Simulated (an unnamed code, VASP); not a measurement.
CuO in VASP and in the unnamed code

```
CELL_PARAMETERS angstrom
3.61418 0.00000 0.00000
0.00000 3.61418 0.00000
0.00000 0.00000 3.76205
ATOMIC_POSITIONS crystal
Cu 0.50000 0.50000 0.50000
Cu 0.00000 0.00000 0.00000
O 0.00000 0.50000 0.50000
O 0.50000 0.00000 0.50000
```

Alike in both runs: task relaxation of cell and atoms; functional PBE; k mesh 6 × 6 × 4; occupations gaussian, width 0.1 eV; collinear spin.

|  | VASP | unnamed code |
| --- | --- | --- |
| version | VASP 6.6.1 | unnamed code |
| potentials or method | VASP PAW PBE potentials, release 64 (Cu, O) | scalar-relativistic, plane waves, PAW |
| plane-wave cutoff (eV) | 600 | 420 |
| valence electrons in the cell | 34 | 50 |

VASP gave:

```
gap on the k mesh at the Fermi level, each at its own relaxed structure (eV)  : none
net moment per atom (μB)                                                      : 0.00
size of the moment on the site where the two differ most (μB)                 : 0.00
relaxed volume (Å³/atom)                                                      : 10.24
relaxed length of the cell vector where the two differ most in proportion (Å) : 3.782
```

Problem. What did the unnamed code give for the same quantities?

Solution. gap on the k mesh at the Fermi level, each at its own relaxed structure (eV): none; net moment per atom (μB): 0.21; size of the moment on the site where the two differ most (μB): 0.40; relaxed volume (Å³/atom): 10.22; relaxed length of the cell vector where the two differ most in proportion (Å): 3.776.

The net moments are unlike, so the other rows may belong to different states. Site moments also hang on the region over which each program counts them. A gap of «none» marks a metal or a gap that the smearing closes. VASP's potentials hold 34 valence electrons a cell and the unnamed code's 50, so a difference there can come from the potentials and not from the codes. The unnamed code's warnings: seeded moment not kept.

The k mesh is coarse, so the values compare programs but aren't converged. Noted on VASP's run: the volume moved by over 15 %.

Run times:

|  | VASP | unnamed code |
| --- | --- | --- |
| wall time | not given | 80 s |
| run on | 1 core | 1 thread |
| processor | Intel Xeon 6975P-C (Granite Rapids) | Intel Xeon Platinum 8488C (Sapphire Rapids) |
| launch command | `mpirun -np 1 vasp_std > vasp.out` | `dft run input.yaml --threads 1 --pin off --max-ram 2560MiB --backend cpu --events-out ev --progress --plain --runs-dir out` |

Each run was timed once on a host shared with other jobs, which can slow it. The unnamed code's time covers its whole relaxation, of 10 steps. The unnamed code was a development build.
